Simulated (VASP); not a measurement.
# Al2O3 (R-3c) in VASP: electric field gradients with LDA

Aim: the electric field gradients of Al2O3 with LDA.

All numbers are computed with VASP 6.6.1; they aren't measurements. Logs are shortened: lines on timing, memory, paths and dates and some standing lists are left out, and cuts for length are marked.

## (1) The cell of the first run

It takes space group R-3c (No. 167, trigonal). The conventional cell has a = 4.760 Å, b = 4.760 Å, c = 12.996 Å, α = 90.00°, β = 90.00°, γ = 120.00°. Al (site symmetry 3) has 6 O at 1.86 to 1.97 Å within 2.5 Å. O (site symmetry 2) has 4 Al at 1.86 to 1.97 Å and 12 O at 2.53 to 2.87 Å within 2.9 Å.

## (2) Electric field gradients, LDA

The input, INCAR:

```
SYSTEM = Al2O3
PREC     = Accurate       ! precision mode
ENCUT    = 520            ! plane-wave cutoff, eV
EDIFF    = 1E-8           ! SCF threshold, eV
ISMEAR   = -1             ! smearing method
SIGMA    = 0.02           ! smearing width, eV
LREAL    = .False.        ! projectors in reciprocal space
LASPH    = .True.         ! aspherical terms in the spheres
NELM     = 80             ! most SCF steps
ALGO     = Normal         ! electronic algorithm
ISIF     = 2              ! what is computed and relaxed
LWAVE    = .False.        ! write WAVECAR
LCHARG   = .False.        ! write CHGCAR
LEFG     = .True.       
NBANDS   = 35             ! bands
```

The input, KPOINTS:

```
Automatic mesh
0
Gamma
  8 8 8
  0 0 0
```

The input, POSCAR:

```
Al2O3
1.0
    2.3802500000      1.3742379782      4.3318666667
   -2.3802500000      1.3742379782      4.3318666667
    0.0000000000     -2.7484759565      4.3318666667
Al O
4 6
Direct
    0.3520823947      0.3520823947      0.3520823947
    0.1479176053      0.1479176053      0.1479176053
    0.6479176053      0.6479176053      0.6479176053
    0.8520823947      0.8520823947      0.8520823947
    0.5564629983      0.9435370017      0.2500000000
    0.2500000000      0.5564629983      0.9435370017
    0.9435370017      0.2500000000      0.5564629983
    0.4435370017      0.0564629983      0.7500000000
    0.7500000000      0.4435370017      0.0564629983
    0.0564629983      0.7500000000      0.4435370017
```

Potentials or basis: VASP PAW LDA potentials, release 64 (Al, O).

Run with:

```
$ cat potpaw_LDA.64/Al/POTCAR potpaw_LDA.64/O/POTCAR > POTCAR
$ mpirun -np 1 vasp_std > vasp.out
```

OUTCAR:

```text
SYSTEM = Al2O3
   PREC = Accurate
   ENCUT = 520
   EDIFF = 1E-8
   ISMEAR = -1
   LREAL = .False.
   LASPH = .True.
   NELM = 80
   ISIF = 2

 ion  position               nearest neighbor table
   1  0.352  0.352  0.352-   9 1.86  10 1.86   8 1.86   7 1.97   5 1.97   6 1.97   2 2.65   3 2.79
                             3 2.79   3 2.79   2 3.22   2 3.22   2 3.22
   2  0.148  0.148  0.148-  10 1.86   9 1.86   8 1.86   6 1.97   5 1.97   7 1.97   1 2.65   4 2.79
                             4 2.79   4 2.79   1 3.22   1 3.22   1 3.22
   3  0.648  0.648  0.648-   6 1.86   7 1.86   5 1.86  10 1.97   8 1.97   9 1.97   4 2.65   1 2.79
                             1 2.79   1 2.79   4 3.22   4 3.22   4 3.22
   4  0.852  0.852  0.852-   7 1.86   6 1.86   5 1.86   9 1.97   8 1.97  10 1.97   3 2.65   2 2.79
                             2 2.79   2 2.79   3 3.22   3 3.22   3 3.22
   5  0.556  0.944  0.250-   3 1.86   4 1.86   1 1.97   2 1.97
   6  0.250  0.556  0.944-   3 1.86   4 1.86   2 1.97   1 1.97
   7  0.944  0.250  0.556-   4 1.86   3 1.86   1 1.97   2 1.97
   8  0.444  0.056  0.750-   1 1.86   2 1.86   3 1.97   4 1.97
   9  0.750  0.444  0.056-   1 1.86   2 1.86   4 1.97   3 1.97
  10  0.056  0.750  0.444-   2 1.86   1 1.86   3 1.97   4 1.97

  LATTYP: Found a trigonal (rhomboedric) cell.
 ALAT       =     5.1302230849
 COS(alpha) =     0.5694707703

  Lattice vectors:

 A1 = (   2.3802500000,   1.3742379782,   4.3318666667)
 A2 = (  -2.3802500000,   1.3742379782,   4.3318666667)
 A3 = (   0.0000000000,  -2.7484759565,   4.3318666667)

Analysis of symmetry for initial positions (statically):
=====================================================================
 Subroutine PRICEL returns:
 Original cell was already a primitive cell.

 Routine SETGRP: Setting up the symmetry group for a
 trigonal (rhombohedral) supercell.

 Subroutine GETGRP returns: Found 12 space group operations
 (whereof  6 operations were pure point group operations)
 out of a pool of 12 trial point group operations.

The static configuration has the point symmetry S_6 .
 The point group associated with its full space group is D_3d.

Analysis of symmetry for dynamics (positions and initial velocities):
=====================================================================
 Subroutine PRICEL returns:
 Original cell was already a primitive cell.

 Routine SETGRP: Setting up the symmetry group for a
 trigonal (rhombohedral) supercell.

 Subroutine GETGRP returns: Found 12 space group operations
 (whereof  6 operations were pure point group operations)
[... 1099 lines left out ...]
 -----------------------------------------------------------------------------
  energy-cutoff  :      520.00
  volume of cell :       85.02
      direct lattice vectors                 reciprocal lattice vectors
     2.380250000  1.374237978  4.331866667     0.210061968  0.121279334  0.076949121
    -2.380250000  1.374237978  4.331866667    -0.210061968  0.121279334  0.076949121
     0.000000000 -2.748475957  4.331866667     0.000000000 -0.242558668  0.076949121

 POSITION                                       TOTAL-FORCE (eV/Angst)
 -----------------------------------------------------------------------------------
      0.00000     -0.00000      4.57552        -0.000000      0.000000     -0.036486
      0.00000     -0.00000      1.92228        -0.000000     -0.000000      0.036486
      0.00000     -0.00000      8.42008        -0.000000     -0.000000      0.036486
      0.00000     -0.00000     11.07332        -0.000000      0.000000     -0.036486
     -0.92133      1.37424      7.58077        -0.098108     -0.000000     -0.000000
     -0.72946     -1.48502      7.58077         0.049054     -0.084964     -0.000000
      1.65079      0.11078      7.58077         0.049054      0.084964     -0.000000
      0.92133     -1.37424      5.41483         0.098108     -0.000000     -0.000000
      0.72946      1.48502      5.41483        -0.049054      0.084964     -0.000000
     -1.65079     -0.11078      5.41483        -0.049054     -0.084964     -0.000000
 -----------------------------------------------------------------------------------
    total drift:                               -0.000000      0.000000      0.000000

  FREE ENERGIE OF THE ION-ELECTRON SYSTEM (eV)
  ---------------------------------------------------
  free  energy   TOTEN  =       -83.0843720133 eV

  energy  without entropy=      -83.0843720133  energy(sigma->0) =      -83.08437201

 Electric field gradients (V/A^2)
---------------------------------------------------------------------
 ion       V_xx      V_yy      V_zz      V_xy      V_xz      V_yz
---------------------------------------------------------------------
   1      -3.203    -3.203     6.406     0.000     0.000     0.000
   2      -3.203    -3.203     6.406    -0.000    -0.000     0.000
   3      -3.203    -3.203     6.406     0.000     0.000     0.000
   4      -3.203    -3.203     6.406    -0.000    -0.000     0.000
   5       9.001    -5.936    -3.064     0.000     0.000   -31.738
   6      -2.202     5.266    -3.064    -6.468    27.486    15.869
   7      -2.202     5.266    -3.064     6.468   -27.486    15.869
   8       9.001    -5.936    -3.064     0.000    -0.000   -31.738
   9      -2.202     5.266    -3.064    -6.468    27.486    15.869
  10      -2.202     5.266    -3.064     6.468   -27.486    15.869
---------------------------------------------------------------------

 Electric field gradients after diagonalization (V/A^2)
 (convention: |V_zz| > |V_xx| > |V_yy|)
----------------------------------------------------------------------
 ion       V_xx      V_yy      V_zz     asymmetry (V_yy - V_xx)/ V_zz
----------------------------------------------------------------------
   1      -3.203    -3.203     6.406       0.000
   2      -3.203    -3.203     6.406       0.000
   3      -3.203    -3.203     6.406       0.000
   4      -3.203    -3.203     6.406       0.000
   5      27.270     9.001   -36.271       0.504
   6      27.270     9.001   -36.271       0.504
   7      27.270     9.001   -36.271       0.504
   8      27.270     9.001   -36.271       0.504
   9      27.270     9.001   -36.271       0.504
  10      27.270     9.001   -36.271       0.504
----------------------------------------------------------------------

           NMR quadrupolar parameters

 Cq : quadrupolar parameter    Cq=e*Q*V_zz/h
 eta: asymmetry parameters     (V_yy - V_xx)/ V_zz
 Q  : nuclear electric quadrupole moment in mb (millibarn)
----------------------------------------------------------------------
 ion       Cq(MHz)       eta       Q (mb)
----------------------------------------------------------------------
   1       0.015       0.000       1.000
   2       0.015       0.000       1.000
   3       0.015       0.000       1.000
   4       0.015       0.000       1.000
   5      -0.088       0.504       1.000
   6      -0.088       0.504       1.000
   7      -0.088       0.504       1.000
   8      -0.088       0.504       1.000
   9      -0.088       0.504       1.000
  10      -0.088       0.504       1.000
----------------------------------------------------------------------
```

stdout:

```text
POSCAR found type information on POSCAR AlO
 POSCAR found :  2 types and      10 ions
 scaLAPACK will be used
 LDA part: xc-table for (Slater(with rela. corr.)+CA(PZ))
 , standard interpolation
 POSCAR, INCAR and KPOINTS ok, starting setup
 FFT: planning ... GRIDC
 FFT: planning ... GRID_SOFT
 FFT: planning ... GRID
 WAVECAR not read
 entering main loop
ion   1

ion   2

ion   3

ion   4

ion   5

ion   6
     0.0000293     1.7699509    -3.8497095     0.5493240    -6.6678924     1.0218817
     0.0000403     1.7699509    -3.8497095     0.5493240    -6.6678924     1.0218816
     0.0000555     1.7699509    -3.8497094     0.5493240    -6.6678923     1.0218816
     0.0000765     1.7699509    -3.8497093     0.5493239    -6.6678921     1.0218816
[... 30 lines left out ...]
ion  10
     0.0000293    -1.7699509    -3.8497095     0.5493240     6.6678924     1.0218817
     0.0000403    -1.7699509    -3.8497095     0.5493240     6.6678924     1.0218816
     0.0000555    -1.7699509    -3.8497094     0.5493240     6.6678923     1.0218816
     0.0000765    -1.7699509    -3.8497093     0.5493239     6.6678921     1.0218816

     0.0000293    -5.6920750   -13.4018589     2.1135647    23.2127005     3.2863210
     0.0000403    -5.6920740   -13.4018565     2.1135643    23.2126964     3.2863205
     0.0000555    -5.6920724   -13.4018524     2.1135636    23.2126893     3.2863195
     0.0000765    -5.6920695   -13.4018456     2.1135625    23.2126774     3.2863179
```

It took 4.1 min on 1 thread of Intel Xeon Platinum 8375C at 2.90GHz (Ice Lake), shared host; peak memory 0.27 GiB.

Results:

| Item | Value |
| --- | --- |
| Free energy | -83.0844 eV |
| Pressure | -4.5 GPa |
| Largest force | 0.098 eV/Å |
| Band gap on the k mesh | 6.17 eV |
| Largest electric field gradient by atom | Al +6.4; O -36.3 V/Å² |

Forces in eV/Å, atoms in the order of the input:
```
Al   0.000  0.000 -0.036
Al   0.000  0.000  0.036
Al   0.000  0.000  0.036
Al   0.000  0.000 -0.036
O   -0.098  0.000  0.000
O    0.049 -0.085  0.000
O    0.049  0.085  0.000
O    0.098  0.000  0.000
O   -0.049  0.085  0.000
O   -0.049 -0.085  0.000
```

Stress tensor (GPa, compression positive):
```
-4.39  0.00  0.00
 0.00 -4.39  0.00
 0.00  0.00 -4.77
```

Electric field gradients, principal values (V/Å²):
```tsv
atom	least	middle	greatest (by size)
1 Al	-3.203	-3.203	6.406
2 Al	-3.203	-3.203	6.406
3 Al	-3.203	-3.203	6.406
4 Al	-3.203	-3.203	6.406
5 O	9.001	27.270	-36.271
6 O	9.001	27.270	-36.271
7 O	9.001	27.270	-36.271
8 O	9.001	27.270	-36.271
9 O	9.001	27.270	-36.271
10 O	9.001	27.270	-36.271
```

Caveat: the cell stands under tension; without QUAD_EFG the Cq values of the log hold for a quadrupole moment of 1 mb, not for the nuclei. A k mesh can miss the band edges.
